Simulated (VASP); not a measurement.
The system is ClH, in a box.

```
Cl H
1.0
    11.72974    0.00000    0.00000
     0.00000   12.22974    0.00000
     0.00000    0.00000   12.72974
Cl H
1 1
Direct
  0.51690 0.55795 0.49393
  0.49334 0.45579 0.50607
```

Base run:

| Item | Value |
| --- | --- |
| Program | VASP 6.6.1 |
| Functional | PBEsol |
| Potentials or basis | VASP PAW PBE potentials, release 64 (Cl, H) |
| Cutoff | 400 eV |
| k mesh | 1 × 1 × 1 |
| Occupations | gaussian, width 0.005 eV |
| Spin | no spin polarisation |

Its results: gap between the frontier levels 6.89 eV; largest force 0.014 eV/Å.

Question: The run is repeated on the same cell with these changes: functional from PBEsol to RPBE. What comes out?

Answer: Gap between the frontier levels 6.76 eV; largest force 0.089 eV/Å.

Caveats: the PAW data sets were made with another functional, which shifts forces and pressure a little.

Wall-clock times with 2 atoms in the input: PBEsol single point, 71 s; RPBE single point, 1.7 min. They ran on one MPI rank of Intel Xeon 8481C. Launch command: `mpirun -np 1 vasp_gam > vasp.out`. Each time covers all that its run computed. The hosts were shared with other jobs.
